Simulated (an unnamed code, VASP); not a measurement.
Pt: VASP beside the unnamed code

```xyz
1
Lattice="0.0000 1.9716 1.9716 1.9716 0.0000 1.9716 1.9716 1.9716 0.0000" Properties=species:S:1:pos:R:3 pbc="T T T"
Pt    0.0000    0.0000    0.0000
```

Alike in both runs: task relaxation of cell and atoms; functional PBE; k mesh 17 × 17 × 17; occupations fermi-dirac, width 1 eV; no spin polarisation.

|  | VASP | unnamed code |
| --- | --- | --- |
| version | VASP 6.6.1 | unnamed code |
| potentials or method | VASP PAW PBE potentials, release 64 (Pt) | plane-wave PAW DFT |
| plane-wave cutoff (eV) | 500 | 420 |
| valence electrons in the cell | 10 | 18 |

The unnamed code gave:

- relaxed volume (Å³/atom): 16.89
- relaxed length of the cell vector where the two differ most in proportion (Å): 2.880

Task: What did VASP give for the same quantities?

Result: Relaxed volume (Å³/atom): 16.86; relaxed length of the cell vector where the two differ most in proportion (Å): 2.878.

VASP's potentials hold 10 valence electrons a cell and the unnamed code's 18, so a difference there can come from the potentials and not from the codes.

Neither program's run includes spin-orbit coupling.

Time and hardware:

- unnamed code: 1.9 s of wall time on 8 threads of an Intel Xeon Platinum 8259CL (Skylake/Cascade Lake), started by `dft run input.yaml --threads 8 --pin off --max-ram 18841MiB --backend cpu --events-out ev --progress --plain --runs-dir out`.

Each run was timed once on a host shared with other jobs, which can slow it. The unnamed code's time covers its whole relaxation, of 5 steps. The unnamed code was a development build. These times show the scale of the cost.
